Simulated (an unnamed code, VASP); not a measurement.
# One calculation of Si, two programs

```
CELL_PARAMETERS angstrom
-2.95533 2.95533 3.28369
2.95533 -2.95533 3.28369
2.95533 2.95533 -3.28369
ATOMIC_POSITIONS crystal
Si 0.20448 0.20448 0.20448
Si 0.50000 0.00000 0.29552
Si 0.29552 0.50000 0.00000
Si 0.00000 0.29552 0.50000
Si 0.79552 0.79552 0.79552
Si 0.50000 0.00000 0.70448
Si 0.70448 0.50000 0.00000
Si 0.00000 0.70448 0.50000
```

Change from the starting cell: strain -0.1000 x Voigt [1, 1, 0, 0, 0, 0], atoms carried along.

Alike in both runs: task single point; functional LDA; k mesh 8 × 8 × 8; occupations gaussian, width 0.15 eV; no spin polarisation.

```csv
,VASP,unnamed code
version,VASP 6.6.1,unnamed code
potentials or method,"VASP PAW LDA potentials, release 64 (Si)","scalar-relativistic, plane waves, PAW"
plane-wave cutoff (eV),520,420
valence electrons in the cell,32,32
```

```csv
,VASP,unnamed code,unnamed code less VASP
gap on the k mesh at the Fermi level (eV),none,none,-
pressure (GPa),34.5,34.3,-0.16
"traceless stress, the component that is largest in VASP (GPa)",-14.27,-14.23,+0.031
rms of the force components (eV/Å),1.188,1.182,-0.0067
```

LDA's correlation is that of Perdew and Zunger in VASP and of Perdew and Wang (1992) in the unnamed code. Atom by atom the forces differ by 0.007 eV/Å (rms over components). A gap of «none» marks a metal or a gap that the smearing closes. Both programs put the cell under a high pressure, so it lies far from rest at this level.

Time and hardware:

- unnamed code: 8.8 s of wall time on 2 threads of an AMD EPYC 7R43 (Zen 3), started by `dft run input.yaml --threads 2 --pin off --max-ram 5120MiB --backend cpu --events-out ev --progress --plain --runs-dir out`.

Each run was timed once on a host shared with other jobs, which can slow it. A run may also have computed things that aren't shown. The unnamed code was a development build.
